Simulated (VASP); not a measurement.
Input of a VASP 6.6.1 run:

INCAR

```
PREC = Accurate
ENCUT = 520
EDIFF = 1E-7
ISMEAR = -1
SIGMA = 0.17
LREAL = Auto
LASPH = True
NELM = 60
ALGO = Normal
ISIF = 2
LWAVE = False
LCHARG = False
GGA = PE
IVDW = 12
NBANDS = 86
```

Contents of KPOINTS:

```
regular mesh
0
Gamma
  2 3 2
```

File POSCAR:

```
WC
1.0
   -3.0325370000     -5.2525090000      0.0000000000
    4.5488060000     -2.6262540000      0.0000000000
    0.0000000000      0.0000000000      5.9284560000
W C
8 8
Direct
    0.6763954396      0.4688910007      0.0015687052
    0.7205844339      0.4936018281      0.5078219354
    0.5006906984     -0.0314449400      0.0029181291
    0.4576107415     -0.0107013785      0.5208607435
    0.1889433663      0.5075568730     -0.0103399604
    0.2430153849      0.4959000552      0.5156148582
   -0.0290601564      0.0157786462      0.0051109429
   -0.0263004824      0.0017681154      0.5048363351
    0.4584251346      0.6314384879      0.2516506827
    0.4776375127      0.6932705923      0.7600292555
    0.2242732957      0.1248936682      0.2618894363
    0.2158279368      0.1665725476      0.7595400894
   -0.0186296354      0.7183434381      0.2414625326
   -0.0199623986      0.6418087049      0.7125970067
    0.7243415006      0.1652504858      0.2761089903
    0.7200837267      0.1779545103      0.7624076151
```

Potentials or basis: VASP PAW PBE potentials, release 64 (W_sv, C).

The run is started by

```sh
$ cat potpaw_PBE.64/W_sv/POTCAR potpaw_PBE.64/C/POTCAR > POTCAR
$ mpirun -np 1 vasp_std > vasp.out
```

Task: What does it give for the pressure?

Result: -29.2 GPa.

Task: Predict the band gap on the k mesh.

Result: Zero (bands 72 and 73 overlap by 0.33 eV).

Forces in eV/Å, atoms in the order of the input:
```
W   -0.106 -3.845  1.198
W    0.354  0.096 -0.754
W    3.727  1.745  2.164
W    0.059 -2.058 -2.028
W   -1.227 -1.495  1.965
W    0.680  2.211 -1.844
W   -0.572 -0.081  0.219
W   -0.559  0.434  0.045
C    0.844 -0.899 -0.055
C   -2.390  2.106 -0.889
C    1.457 -0.999 -0.148
C   -0.366 -0.288 -0.441
C   -2.538  2.126  0.485
C    1.678 -0.483  1.728
C   -0.066  0.579 -0.881
C   -0.976  0.852 -0.763
```

Caveat: the k points lie up to 0.53 Å⁻¹ apart; spin-orbit coupling is left out, which moves the levels of the heavy elements; forces of over 1 eV/Å act on the atoms, so gaps and moduli don't describe the material at rest.

Time and hardware: the PBE+D3(BJ) single point behind this (16 atoms in its input) took 3 min on one MPI rank of AMD EPYC 9R45 (Zen 5). The host was shared with other jobs, which can slow a run.
